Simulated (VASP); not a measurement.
The system is AlAs4.

```xyz
10
Lattice="3.8043 0.0000 0.0000 -1.9021 3.2946 0.0000 0.0000 0.0000 20.1962" Properties=species:S:1:pos:R:3 pbc="T T T"
Al    0.0000    2.1964    0.8661
Al    1.9021    1.0982   19.3300
As    1.9021    1.0982    1.8001
As    0.0000    2.1964   18.3960
As    0.0000    0.0000    5.3715
As    0.0000    2.1964    6.6748
As    1.9021    1.0982    9.4488
As    0.0000    2.1964   10.7474
As    0.0000    0.0000   14.8247
As    1.9021    1.0982   13.5214
```

```yaml
Program: VASP 6.6.1
Task: relaxation of shape and atoms at fixed volume
Functional: PBE
Potentials_or_basis: VASP PAW PBE potentials, release 64 (Al, As)
Cutoff: 600 eV
k_mesh: 12 × 12 × 2
Occupations: gaussian, width 0.1 eV
Spin: no spin polarisation
```

At the start: pressure 1.9 GPa; volume 25.31 Å³/atom.

Problem. Where does the relaxation end?

Solution. Over 24 steps the energy falls by 4.8 meV/atom; space group P-3m1 (No. 164, to 0.1 Å) before and after.

The path:
```csv
step,energy change (eV),largest force (eV/Å),pressure (GPa),volume (Å³)
1,0.0000,0.3246,1.94,253.13
2,-0.0244,0.2051,1.29,253.13
3,-0.0279,0.1361,0.92,253.13
4,-0.0375,0.1079,0.68,253.13
5,-0.0412,0.1687,0.39,253.13
6,-0.0443,0.0918,0.29,253.13
7,-0.0453,0.0413,0.20,253.13
8,-0.0456,0.0210,0.21,253.13
9,-0.0456,0.0206,0.21,253.13
10,-0.0458,0.0178,0.23,253.13
11,-0.0459,0.0173,0.26,253.13
12,-0.0459,0.0464,0.32,253.13
13,-0.0460,0.0288,0.29,253.13
14,-0.0460,0.0284,0.29,253.13
15,-0.0462,0.0270,0.29,253.13
16,-0.0466,0.0244,0.30,253.13
17,-0.0469,0.0226,0.31,253.13
18,-0.0471,0.0196,0.26,253.13
19,-0.0471,0.0489,0.18,253.13
20,-0.0472,0.0297,0.22,253.13
21,-0.0474,0.0228,0.20,253.13
22,-0.0476,0.0133,0.13,253.13
23,-0.0476,0.0129,0.12,253.13
24,-0.0476,0.0057,0.13,253.13
```

Final structure:
```yaml
crystal:
  lattice:
    - [3.84604, 0.00000, 0.00000]
    - [-1.92302, 3.33077, 0.00000]
    - [0.00000, 0.00000, 19.76004]
  atoms:
    - { symbol: Al, position: [0.33333, 0.66667, 0.04424] }
    - { symbol: Al, position: [0.66667, 0.33333, 0.95576] }
    - { symbol: As, position: [0.66667, 0.33333, 0.09232] }
    - { symbol: As, position: [0.33333, 0.66667, 0.90768] }
    - { symbol: As, position: [0.00000, 0.00000, 0.26153] }
    - { symbol: As, position: [0.33333, 0.66667, 0.32833] }
    - { symbol: As, position: [0.66667, 0.33333, 0.46678] }
    - { symbol: As, position: [0.33333, 0.66667, 0.53322] }
    - { symbol: As, position: [0.00000, 0.00000, 0.73847] }
    - { symbol: As, position: [0.66667, 0.33333, 0.67167] }
```

Caveat: this functional lacks dispersion, which binds layers or chains, so the pressure and a relaxed spacing across them are unreliable.

Timing: the PBE cell relaxation behind this (10 atoms in its input) took 89 min on one MPI rank of Intel Xeon Platinum 8488C (Sapphire Rapids). Command: `mpirun -np 1 vasp_std > vasp.out`. The host was shared with other jobs, which can slow a run.
